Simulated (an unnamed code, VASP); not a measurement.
Si3N4: VASP beside the unnamed code

```xyz
14
Lattice="7.5950 0.0000 0.0000 -3.7975 6.5775 0.0000 0.0000 0.0000 2.9023" Properties=species:S:1:pos:R:3 pbc="T T T"
Si    5.1763    1.1524    0.9451
Si    1.5902    5.0590    2.3962
Si    4.0088    3.9066    0.9451
Si   -1.3788    5.4251    2.3962
Si    2.2073    1.5184    0.9451
Si   -0.2113    2.6708    2.3962
N    -1.0184    2.1722    0.9450
N     5.2046    0.2041    2.3962
N     2.4255    4.6094    0.9450
N     4.8159    4.4053    2.3962
N    -1.4071    6.3733    0.9450
N     1.3720    1.9681    2.3962
N     0.0000    4.3850   -0.5060
N     3.7975    2.1925    0.9452
```

Alike in both runs: functional r2SCAN; k mesh 4 × 4 × 10; occupations fermi-dirac, width 0.01 eV; no spin polarisation.

The unnamed code relaxed the structure, and its values are those at the end. VASP's run is a single point on that final structure, the one shown.

|  | VASP | unnamed code |
| --- | --- | --- |
| version | VASP 6.6.1 | unnamed code |
| potentials or method | VASP PAW PBE potentials, release 64 (Si, N) | plane-wave PAW, scalar-relativistic |
| plane-wave cutoff (eV) | 520 | 500 |
| valence electrons in the cell | 64 | 64 |

|  | VASP | unnamed code | unnamed code less VASP |
| --- | --- | --- | --- |
| gap on the k mesh at the Fermi level (eV) | 5.01 | 5.01 | +0.007 |
| pressure (GPa) | 0.9 | 1.0 | +0.17 |

VASP's potentials were made for PBE, not for r2SCAN. The unnamed code's warnings: stress scf threshold loose.

Run times:

- unnamed code: 160 s of wall time on 4 threads of an Arm Neoverse N1, started by `dft run input.yaml --threads 4 --pin off --max-ram 8192MiB --backend cpu --events-out ev --progress --plain --runs-dir out`.

Each run was timed once on a host shared with other jobs, which can slow it. The unnamed code's time covers its whole relaxation, of 11 steps. The unnamed code was a development build. These times show the scale of the cost.
